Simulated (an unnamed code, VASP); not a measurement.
Two plane-wave programs on LaHg2

The input INCAR:

```
SYSTEM = LaHg2
ALGO = Normal ; EDIFF = 1E-8
ENCUT = 410 ; GGA_COMPAT = .False.
ISIF = 2 ; ISMEAR = -1
LASPH = .True. ; LCHARG = .False.
LEFG = .True. ; LMAXMIX = 6
LREAL = .False. ; LWAVE = .False.
NBANDS = 32 ; NELM = 200
PREC = Accurate ; SIGMA = 0.08
```

Contents of KPOINTS:

```
k-points
0
Gamma
  8 8 9
  0 0 0
```

File POSCAR:

```
LaHg2
1.0
    5.0232425903      0.0000000000      0.0000000000
   -2.5116212952      4.3502556927      0.0000000000
    0.0000000000      0.0000000000      3.6879002299
La Hg
1 2
Direct
    0.0000000000      0.0000000000      0.0000000000
    0.3333333333      0.6666666667      0.5000000000
    0.6666666667      0.3333333333      0.5000000000
```

Input for the unnamed code:

```yaml
crystal:
  lattice:
    - [5.0232425903, 0.0, 0.0]
    - [-2.5116212952, 4.3502556927, 0.0]
    - [0.0, 0.0, 3.6879002299]
  atoms:
    - { symbol: La, position: [0.0, 0.0, 0.0] }
    - { symbol: Hg, position: [0.3333333333, 0.6666666667, 0.5] }
    - { symbol: Hg, position: [0.6666666667, 0.3333333333, 0.5] }
kpoints:
  mp_grid: { grid: [8, 8, 9] }
scf:
  occupations: { method: fermi_dirac, width: 0.08 }
hamiltonian:
  xc: lda
  pseudopotentials: { kind: paw }
output:
  forces: true
  stress: true
  eigenvalues: true
  efg: { contact_densities: true }
  write_density: true
  write_potential: true
  elf: true
  volumetric_format: npy
```

Change from the starting cell: volume scaled by 1.04, PAW files.

Alike in both runs: task electric field gradients; functional LDA; k mesh 8 × 8 × 9; occupations fermi-dirac, width 0.08 eV; no spin polarisation.

|  | VASP | unnamed code |
| --- | --- | --- |
| version | VASP 6.6.1 | unnamed code |
| potentials or method | VASP PAW LDA potentials, release 64 (La, Hg_sv_GW) | PAW with the unnamed code's default frozen-core files, scalar-relativistic |
| plane-wave cutoff (eV) | 410 | 420 |
| valence electrons in the cell | 51 | 51 |

The unnamed code gave:

* size of Vzz on the site where it differs most (V/Å²): 265.1

Task: Estimate VASP's values.

Result: Size of Vzz on the site where it differs most (V/Å²): 282.6.

LDA's correlation is that of Perdew and Zunger in VASP and of Perdew and Wang (1992) in the unnamed code.

Spin-orbit coupling is off throughout.

Cost of the runs:

- unnamed code: 12 s of wall time on 1 thread of an Arm Neoverse V1, started by `dft run input.yaml --threads 1 --pin off --max-ram 4096MiB --backend cpu --events-out ev --progress --plain --runs-dir out`.

Each run was timed once on a shared host, so it is rough. A run may also have computed things that aren't shown. The unnamed code was a development build. These times show the scale of the cost.
